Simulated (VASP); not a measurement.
# Si11N16 (a cell with a defect) (vacancy hop of Si in the basal plane) in VASP: notebook, part 2 of 2

VASP 6.6.1. Earlier steps stand in the parts before.

## (3) Single point, PBE

Input file INCAR:

```
ALGO = Normal ; EDIFF = 1E-6
ENCUT = 520 ; GGA = PE
GGA_COMPAT = F ; ISIF = 2
ISMEAR = -1 ; LASPH = T
LCHARG = F ; LREAL = F
LWAVE = F ; NBANDS = 81
NELECT = 128.0 ; NELM = 120
PREC = Accurate ; SIGMA = 0.01
```

Input file KPOINTS:

```
k-points
0
Gamma
  1 1 1
```

Input file POSCAR:

```
Si11N16
1.0
    7.6639217100      0.0000000000      0.0000000000
   -3.8319608600      6.6371509000      0.0000000000
    0.0000000000      0.0000000000      5.8525451500
Si N
11 16
Direct
    0.2102326903      0.8194373117      0.3717215564
    0.4134311194      0.2329061378      0.1248982112
    0.8337918049      0.6066209088      0.1238190072
    0.1803981630      0.4099289039      0.3754543818
    0.5957789403      0.7720152644      0.3768913354
    0.7738766367      0.1834261428      0.1247633752
    0.2154360654      0.8148534090      0.8790246239
    0.4053531711      0.2199515981      0.6265178330
    0.1785222172      0.4120126818      0.8749895050
    0.5969581740      0.7723689099      0.8681685010
    0.7679721866      0.1754171760      0.6244196125
    0.3286448206      0.6691226786      0.3699159262
    0.6721966430      0.3411918178      0.1287103016
    0.9654800406      0.6950882637      0.3601318891
    0.3198734661      0.9754874254      0.1232873958
    0.6554612689      0.6952416069      0.1211335349
    0.3267548043      0.2920087214      0.3741134012
    0.0388977828      0.3293023967      0.1265393313
    0.7162540369      0.0384215287      0.3675361917
    0.3346086778      0.6693382915      0.8777230777
    0.6440998081      0.2964205490      0.6256035249
    0.9749005748      0.6540594007      0.8937011300
    0.2735319000      0.9552125833      0.6276679050
    0.6535543222      0.7194977016      0.6226656541
    0.3248657902      0.2921205987      0.8768485759
    0.0381008959      0.3255478014      0.6240165913
    0.7189994471      0.0393785897      0.8810485412
```

Potentials or basis: VASP PAW PBE potentials, release 64 (Si, N).

Started as:

```sh
cat potpaw_PBE.64/Si/POTCAR potpaw_PBE.64/N/POTCAR > POTCAR
mpirun -np 1 vasp_gam > vasp.out
```

OUTCAR:

```text
EDIFF = 1E-6
   ENCUT = 520
   GGA = PE
   ISIF = 2
   ISMEAR = -1
   LASPH = T
   LREAL = F
   NELECT = 128.0
   NELM = 120
   PREC = Accurate

 ion  position               nearest neighbor table
   1  0.210  0.819  0.372-  14 1.63  23 1.75  12 1.79  15 1.80   7 2.88   3 2.90   7 2.97   4 3.03
                             8 3.05   2 3.10
   2  0.413  0.233  0.125-  13 1.73  15 1.73  17 1.75  25 1.76   8 2.92   8 2.94   6 2.97   3 3.06
                             4 3.10   1 3.10   9 3.12   7 3.13
[... 338 lines left out ...]
  Total       41.1100507     40.3509352     67.3374720      4.4539054     -0.7403374      0.4256969
  in kB      221.2488749    217.1634150    362.4013994     23.9703319     -3.9843985      2.2910446
  external PRESSURE =     266.9378964 kB  Pullay stress =       0.0000000 kB

 VOLUME and BASIS-vectors are now :
 -----------------------------------------------------------------------------
  energy-cutoff  :      520.00
  volume of cell :      297.70
      direct lattice vectors                 reciprocal lattice vectors
     7.663921710  0.000000000  0.000000000     0.130481500  0.075333529  0.000000000
    -3.831960860  6.637150900  0.000000000     0.000000000  0.150667058  0.000000000
     0.000000000  0.000000000  5.852545150     0.000000000  0.000000000  0.170865833

 POSITION                                       TOTAL-FORCE (eV/Angst)
 -----------------------------------------------------------------------------------
     -1.52884      5.43873      2.17552         0.030114      0.016390      0.008597
      2.27602      1.54583      0.73097         0.001251      0.002221     -0.000515
      4.06557      4.02623      0.72466        -0.030070     -0.029053     -0.001824
     -0.18827      2.72076      2.19736        -0.011016     -0.013669     -0.002490
      1.60767      5.12398      2.20577         0.006877      0.012435     -0.019943
      5.22805      1.21743      0.73018         0.009359      0.010046      0.003167
[... 19 lines left out ...]
     -0.95548      2.16071      3.65209        -0.003347     -0.004469      0.002056
      5.35946      0.26136      5.15638        -0.004797     -0.009921     -0.003833
 -----------------------------------------------------------------------------------
    total drift:                                0.000145     -0.000152     -0.000294

  FREE ENERGIE OF THE ION-ELECTRON SYSTEM (eV)
  ---------------------------------------------------
  free  energy   TOTEN  =      -184.1929052760 eV

  energy  without entropy=     -184.1929052760  energy(sigma->0) =     -184.19290528
```

stdout:

```text
POSCAR found type information on POSCAR SiN
 POSCAR found :  2 types and      27 ions
 scaLAPACK will be used
 -----------------------------------------------------------------------------
|                                                                             |
|                                                                             |
|     You have a (more or less) 'large supercell' and for larger cells it     |
|     might be more efficient to use real-space projection operators.         |
|     Therefore, try LREAL= Auto in the INCAR file.                           |
|     Mind: For very accurate calculation, you might also keep the            |
|     reciprocal projection scheme (i.e. LREAL=.FALSE.).                      |
|                                                                             |
 -----------------------------------------------------------------------------

 LDA part: xc-table for (Slater+PW92), standard interpolation
 POSCAR, INCAR and KPOINTS ok, starting setup
 FFT: planning ... GRIDC
 FFT: planning ... GRID_SOFT
 FFT: planning ... GRID
 WAVECAR not read
 entering main loop
 the old and the new charge density differ
 old charge density:   124.00000 new  128.00000
    0.432E+01
```

It took 53 s on 1 thread of Intel Xeon Platinum 8259CL at 2.50GHz (Skylake/Cascade Lake), shared host; peak memory 0.38 GiB.

Results:

```yaml
Free_energy: -184.1929 eV
Largest_force: 0.042 eV/Å
```

Forces in eV/Å, atoms in the order of the input:
```
Si   0.030  0.016  0.009
Si   0.001  0.002 -0.001
Si  -0.030 -0.029 -0.002
Si  -0.011 -0.014 -0.002
Si   0.007  0.012 -0.020
Si   0.009  0.010  0.003
Si   0.023  0.017 -0.011
Si  -0.024  0.008  0.004
Si  -0.011 -0.010  0.003
Si   0.004  0.006  0.023
Si   0.025  0.000  0.001
N    0.000  0.015 -0.004
N    0.001  0.020 -0.008
N   -0.014 -0.014 -0.013
N   -0.004 -0.005 -0.004
N   -0.004  0.005 -0.004
N    0.003 -0.002  0.004
N    0.001  0.002 -0.001
N   -0.003 -0.011  0.003
N    0.003  0.017  0.006
N    0.008 -0.004  0.001
N   -0.016 -0.007  0.012
N    0.006 -0.009  0.010
N   -0.003 -0.006 -0.004
N    0.008 -0.007 -0.001
N   -0.003 -0.004  0.002
N   -0.005 -0.010 -0.004
```

Levels at points of the mesh, in eV from the Fermi level:
| k point | band 60 | band 61 | band 62 | band 63 | band 64 | band 65 | band 66 | band 67 | band 68 | band 69 |
| --- | --- | --- | --- | --- | --- | --- | --- | --- | --- | --- |
| (0.00, 0.00, 0.00) | -1.44 | -1.17 | -1.01 | -1.00 | -0.26 | 2.46 | 2.91 | 2.93 | 2.99 | 3.22 |

Caveat: the k points lie up to 1.07 Å⁻¹ apart; the cell carries a net charge on a neutralising background, which shifts energy and pressure; the cell is charged against a uniform background, so pressure and absolute levels hang on convention.

## (4) Single point, PBE

Input file INCAR:

```
SYSTEM = Si11N16
  PREC = Accurate
  ENCUT = 520
  EDIFF = 1E-6
  ISMEAR = -1
  SIGMA = 0.01
  LREAL = .FALSE.
  LASPH = .TRUE.
  NELM = 120
  ALGO = Normal
  ISIF = 2
  LWAVE = .FALSE.
  LCHARG = .TRUE.
  GGA = PE
  LELF = .TRUE.
  LVHAR = .TRUE.
  NBANDS = 81
  NELECT = 128.0
  GGA_COMPAT = .FALSE.
```

Input file KPOINTS:

```
regular mesh
0
G
  1 1 1
  0 0 0
```

Input file POSCAR:

```
Si11N16
1.0
    7.6639217100      0.0000000000      0.0000000000
   -3.8319608600      6.6371509000      0.0000000000
    0.0000000000      0.0000000000      5.8525451500
Si N
11 16
Direct
    0.2287548044      0.8250086645      0.3768039278
    0.3946169434      0.2284674588      0.1236139118
    0.8173559827      0.5915687407      0.1245153999
    0.1818587547      0.3922973938      0.3715386971
    0.5907716754      0.7714386907      0.3752319621
    0.7682090428      0.1817035680      0.1246978846
    0.2284543552      0.8257671225      0.8680934311
    0.8253858507      0.5937021863      0.6242126983
    0.1860469396      0.4012768491      0.8787928787
    0.5888655553      0.7677731118      0.8747527561
    0.7810818097      0.1865710180      0.6262024309
    0.3316663410      0.6609388676      0.3698575482
    0.6599677986      0.3321676775      0.1280902549
    0.9623475861      0.6791409549      0.3672952442
    0.3053750690      0.9613841988      0.1211457549
    0.6712659648      0.7105077270      0.1262035544
    0.3082799814      0.2740507226      0.3600274660
    0.0255891755      0.3452356342      0.1232612447
    0.7089325109      0.0358088890      0.3738447024
    0.3314702922      0.6662146253      0.8775503423
    0.7046881889      0.3488911183      0.6252300335
    0.9614516232      0.6807506817      0.8808629182
    0.2810845647      0.9352225215      0.6225660643
    0.6753126371      0.7137886529      0.6238907871
    0.3458207269      0.3203440802      0.8930400135
    0.0458259629      0.3191639051      0.6273089581
    0.7089316752      0.0340248404      0.8766389440
```

Started as:

```sh
cat potpaw_PBE.64/Si/POTCAR potpaw_PBE.64/N/POTCAR > POTCAR
mpirun -np 1 vasp_gam > vasp.out
```

Run time: 55 s. Hardware: 1 thread of Intel Xeon Platinum 8259CL at 2.50GHz (Skylake/Cascade Lake), shared host; peak memory 0.38 GiB.

It converged, with:

```yaml
Free_energy: -184.1928 eV
Largest_force: 0.039 eV/Å
```

Forces in eV/Å, atoms in the order of the input:
```
Si  -0.013 -0.009 -0.021
Si   0.034 -0.010  0.000
Si  -0.009  0.015  0.004
Si  -0.029  0.016  0.013
Si   0.018  0.003 -0.003
Si  -0.004 -0.008  0.002
Si  -0.011 -0.012  0.021
Si  -0.009  0.038 -0.001
Si  -0.030  0.016 -0.013
Si   0.013  0.008  0.004
Si   0.013 -0.028  0.000
N   -0.016 -0.006 -0.006
N   -0.018 -0.015 -0.006
N    0.007 -0.002  0.003
N    0.004  0.005 -0.001
N    0.005  0.000  0.000
N    0.013 -0.012 -0.017
N    0.013  0.007 -0.004
N   -0.003  0.002  0.006
N   -0.018 -0.006  0.006
N    0.001 -0.001  0.001
N    0.012 -0.002 -0.001
N    0.010  0.008  0.002
N    0.009 -0.011 -0.002
N    0.015 -0.005  0.017
N   -0.003  0.013  0.002
N   -0.005 -0.004 -0.005
```

Levels at points of the mesh, in eV from the Fermi level:
```
           k point  band 62  band 63  band 64  band 65  band 66  band 67
(0.00, 0.00, 0.00)    -1.01    -1.00    -0.25     2.46     2.91     2.93
```

Caveat: the k points lie up to 1.07 Å⁻¹ apart; the cell carries a net charge on a neutralising background, which shifts energy and pressure; the cell is charged against a uniform background, so pressure and absolute levels hang on convention.
